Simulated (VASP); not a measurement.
# InSe in VASP: single point with PBEsol+D4

Aim: the single point of InSe with PBEsol+D4.

All numbers are computed with VASP 6.6.1; they aren't measurements. Logs are shortened: lines on timing, memory, paths and dates and some standing lists are left out, and cuts for length are marked.

## Step 1: The cell of the first run

The cell holds a sheet with vacuum, 4 atoms: a = 3.966 Å, b = 3.966 Å, c = 34.520 Å, α = 90.00°, β = 90.00°, γ = 120.00°.

## Step 2: Single point, PBEsol+D4

Contents of INCAR:

```
SYSTEM = InSe
PREC = Accurate
ENCUT = 400
EDIFF = 1E-6
ISMEAR = 0
SIGMA = 0.03
LREAL = .FALSE.
LASPH = .TRUE.
NELM = 120
ALGO = Normal
ISIF = 2
LWAVE = .FALSE.
LCHARG = .FALSE.
LDIPOL = .TRUE.
IDIPOL = 3
DIPOL = 0.5 0.5 0.280
GGA = PS
IVDW = 13
NBANDS = 27
GGA_COMPAT = .FALSE.
NELMDL = -8
```

Contents of KPOINTS:

```
Automatic mesh
0
G
  12 12 1
  0 0 0
```

Contents of POSCAR:

```
InSe
1.0
    3.9664110420      0.0000000000      0.0000000000
   -1.9832055210      3.4350127243      0.0000000000
    0.0000000000      0.0000000000     34.5200000026
Se In
2 2
Direct
    0.6666666667      0.3333333333      0.2029569439
    0.6666666667      0.3333333333      0.3578773550
    0.3333333333      0.6666666667      0.2404390381
    0.3333333333      0.6666666667      0.3203952609
```

Potentials or basis: VASP PAW PBE potentials, release 64 (Se, In_d).

Launch:

```
cat potpaw_PBE.64/Se/POTCAR potpaw_PBE.64/In_d/POTCAR > POTCAR
mpirun -np 1 vasp_std > vasp.out
```

OUTCAR:

```text
SYSTEM = InSe
   PREC = Accurate
   ENCUT = 400
   EDIFF = 1E-6
   ISMEAR = 0
   LREAL = .FALSE.
   LASPH = .TRUE.
   NELM = 120
   ISIF = 2
   GGA = PS
   IVDW = 13
   NELMDL = -8

 ion  position               nearest neighbor table
   1  0.667  0.333  0.203-   3 2.63   3 2.63   3 2.63
   2  0.667  0.333  0.358-   4 2.63   4 2.63   4 2.63
   3  0.333  0.667  0.240-   1 2.63   1 2.63   1 2.63   4 2.76
   4  0.333  0.667  0.320-   2 2.63   2 2.63   2 2.63   3 2.76

  LATTYP: Found a hexagonal cell.
 ALAT       =     3.9664110420
 C/A-ratio  =     8.7030818634

  Lattice vectors:

 A1 = (   3.9664110420,   0.0000000000,   0.0000000000)
 A2 = (  -1.9832055210,   3.4350127243,   0.0000000000)
 A3 = (   0.0000000000,   0.0000000000,  34.5200000026)

Analysis of symmetry for initial positions (statically):
=====================================================================
 Subroutine PRICEL returns:
 Original cell was already a primitive cell.

 Routine SETGRP: Setting up the symmetry group for a
 hexagonal supercell.

 Subroutine GETGRP returns: Found 12 space group operations
 (whereof  6 operations were pure point group operations)
 out of a pool of 24 trial point group operations.

The static configuration has the point symmetry C_3v.
 The point group associated with its full space group is D_3h.

Analysis of symmetry for dynamics (positions and initial velocities):
=====================================================================
 Subroutine PRICEL returns:
 Original cell was already a primitive cell.

 Routine SETGRP: Setting up the symmetry group for a
 hexagonal supercell.

 Subroutine GETGRP returns: Found 12 space group operations
 (whereof  6 operations were pure point group operations)
 out of a pool of 24 trial point group operations.

The dynamic configuration has the point symmetry C_3v.
 The point group associated with its full space group is D_3h.

 Subroutine INISYM returns: Found 12 space group operations
 (whereof  6 operations are pure point group operations),
 and found     1 'primitive' translations

----------------------------------------------------------------------------------------

                                     Primitive cell

  volume of cell :     470.3237

  direct lattice vectors                    reciprocal lattice vectors
[... 90 lines left out ...]
   NFREE  =      0    steps in history (QN), initial steepest desc. (CG)
   ISIF   =      2    stress and relaxation
   ISYM   =      2    0-nonsym 1-usesym 2-fastsym
   POTIM  = 0.5000    time-step for ionic-motion
   TEBEG  =    0.0;   TEEND  =   0.0 temperature during run
   PSTRESS=    0.0 pullay stress
   NELECT =      38.0000    total number of electrons
   NUPDOWN=      -1.0000    fix difference up-down
   EMIN   =  10.00;   EMAX   =-10.00  energy-range for DOS
   EFERMI =   0.00;   METHOD = LEGACY
   ISMEAR =     0;   SIGMA  =   0.03  broadening in eV -4-tet -1-fermi 0-gaus
   EFERMI_NEDOS =   21; number of points for ismear=-14 and -15
   IALGO  =     38    algorithm
   IMIX   =      4    mixing-type and parameters
     AMIX     =   0.40;   BMIX     =  1.00
     AMIX_MAG =   1.60;   BMIX_MAG =  1.00
  volume/ion in A,a.u.               =     117.58       793.48
  Fermi-wavevector in a.u.,A,eV,Ry     =   0.707735  1.337424  6.814998  0.500888
  Thomas-Fermi vector in A             =   1.793862
   LORBIT       =      0    0 simple, 1 ext, 2 COOP (PROOUT), +10 PAW based schemes
   GGA     = PS    functional components
   LHFCALC =     F    Hartree Fock is set to
   AEXX    =    0.0000 exact exchange contribution
   IVDW    =    13    specifies the selected vdW correction
   LEPSILON=     F    determine dielectric tensor
   LRPA    =     F    only Hartree local field effects (RPA)
 non-spin polarized calculation
 Gauss-broadening in eV      SIGMA  =   0.03
  energy-cutoff  :      400.00
  volume of cell :      470.32
 maximum number of plane-waves:      8657
 NGX is ok and might be reduce to    28

 dipolmoment           0.000000      0.000000     -0.000005 electrons x Angstroem

 number of electron      38.0000006 magnetization

 dipolmoment           0.000000      0.000000      0.000005 electrons x Angstroem

 Free energy of the ion-electron system (eV)
  ---------------------------------------------------
  ext. energy  EPLUGINS =         0.00000000
  ---------------------------------------------------
  free energy    TOTEN  =       -15.55359014 eV

  energy without entropy =      -15.55359014  energy(sigma->0) =      -15.55359014

 E-fermi :  -3.5678     XC(G=0):  -2.5266

 val. band max:       -3.7546945905   @ k =   0.1667  -0.0000   0.0000
 cond. band min:      -1.9921252768   @ k =   0.0000   0.0000   0.0000
 fundamental gap:      1.7625693137
 Fermi energy:        -3.5677726746

 k-point     1 :       0.0000    0.0000    0.0000
  band No.  band energies     occupation
      1     -17.7020      2.00000
      2     -17.4969      2.00000
      3     -17.4969      2.00000
      4     -17.4036      2.00000
      5     -17.4036      2.00000
      6     -17.3943      2.00000
[... 559 lines left out ...]
     26       4.0506      0.00000
     27       4.3856      0.00000

------------------------ aborting loop because EDIFF is reached ----------------------------------------

 vacuum level on the upper side and lower side of the slab       (xc-potential included)        -0.006        -0.006

  DFT-D4 for vdW energy calculation

  Edisp (eV):   -0.54367

  FORCE on cell =-STRESS in cart. coord.  units (eV):
  Direction    XX          YY          ZZ          XY          YZ          ZX
  --------------------------------------------------------------------------------------
  -------------------------------------------------------------------------------------
  Total       0.02466     0.02466     0.00875     0.00000     0.00000     0.00000
  in kB       0.08401     0.08401     0.02981     0.00000     0.00000     0.00000
  external pressure =        0.07 kB  Pullay stress =        0.00 kB

 VOLUME and BASIS-vectors are now :
 -----------------------------------------------------------------------------
  energy-cutoff  :      400.00
  volume of cell :      470.32
      direct lattice vectors                 reciprocal lattice vectors
     3.966411042  0.000000000  0.000000000     0.252117088  0.145559868  0.000000000
    -1.983205521  3.435012724  0.000000000     0.000000000  0.291119737  0.000000000
     0.000000000  0.000000000 34.520000003     0.000000000  0.000000000  0.028968714

 POSITION                                       TOTAL-FORCE (eV/Angst)
 -----------------------------------------------------------------------------------
      1.98321      1.14500      7.00607         0.000000     -0.000000     -0.019594
      1.98321      1.14500     12.35393         0.000000     -0.000000      0.019594
     -0.00000      2.29001      8.29996        -0.000000      0.000000      0.019238
     -0.00000      2.29001     11.06004        -0.000000      0.000000     -0.019238
 -----------------------------------------------------------------------------------
    total drift:                                0.000001     -0.000000     -0.000009

  FREE ENERGIE OF THE ION-ELECTRON SYSTEM (eV)
  ---------------------------------------------------
  free  energy   TOTEN  =       -16.0972604551 eV

  energy  without entropy=      -16.0972604551  energy(sigma->0) =      -16.09726046

 vacuum level on the upper side and lower side of the slab         2.275         2.275
```

OSZICAR:

```text
N       E                     dE             d eps       ncg     rms          rms(c)
DAV:   1     0.269730363445E+03    0.26973E+03   -0.13252E+04  1202   0.879E+02
DAV:   2     0.141838080999E+02   -0.25555E+03   -0.25109E+03  1268   0.256E+02
DAV:   3    -0.150368813864E+02   -0.29221E+02   -0.29037E+02  1318   0.110E+02
DAV:   4    -0.160000939678E+02   -0.96321E+00   -0.96170E+00  1326   0.246E+01
[... 16 lines left out ...]
DAV:  21    -0.155535770315E+02   -0.23937E-04   -0.69770E-07   950   0.269E-03    0.123E-03
DAV:  22    -0.155535845759E+02   -0.75444E-05   -0.28322E-07   945   0.248E-03    0.731E-04
DAV:  23    -0.155535876621E+02   -0.30862E-05   -0.64512E-08   930   0.993E-04    0.391E-04
DAV:  24    -0.155535895214E+02   -0.18593E-05   -0.37816E-08   840   0.905E-04    0.242E-04
DAV:  25    -0.155535901442E+02   -0.62284E-06   -0.75807E-09   801   0.631E-04
   1 F= -.16097260E+02 E0= -.16097260E+02  d E =-.166942E-19
```

stdout:

```text
POSCAR found type information on POSCAR SeIn
 POSCAR found :  2 types and       4 ions
 scaLAPACK will be used
 -----------------------------------------------------------------------------
|                                                                             |
|                                                                             |
|     You enforced a specific xc type in the INCAR file but a different       |
|     I HOPE YOU KNOW WHAT YOU ARE DOING!                                     |
|                                                                             |
 -----------------------------------------------------------------------------

 LDA part: xc-table for (Slater+PW92), standard interpolation
 POSCAR, INCAR and KPOINTS ok, starting setup
 FFT: planning ... GRIDC
 FFT: planning ... GRID_SOFT
 FFT: planning ... GRID
 WAVECAR not read
 entering main loop
```

Run time: 7.2 min. Hardware: 1 thread of Intel Xeon 8481C, shared host; peak memory 0.52 GiB.

What came out:

```yaml
Free_energy: -16.0973 eV
Largest_force: 0.020 eV/Å
Band_gap_on_the_k_mesh: 1.76 eV (least direct gap 1.84 eV)
Dispersion_energy_per_atom: -0.136 eV
```

Forces in eV/Å, atoms in the order of the input:
```
Se   0.000  0.000 -0.020
Se   0.000  0.000  0.020
In   0.000  0.000  0.019
In   0.000  0.000 -0.019
```

Levels at points of the mesh, in eV from the valence-band top:
```
           k point  band 16  band 17  band 18  band 19  band 20  band 21  band 22  band 23
(0.00, 0.00, 0.00)    -0.37    -0.29    -0.29    -0.08     1.76     2.93     5.21     5.21
(0.50, 0.00, 0.00)    -1.57    -1.49    -1.30    -0.96     2.32     2.43     4.19     4.55
```

Caveat: the PAW data sets were made with another functional, which shifts forces and pressure a little; spin-orbit coupling is left out, which moves the levels of the heavy elements.
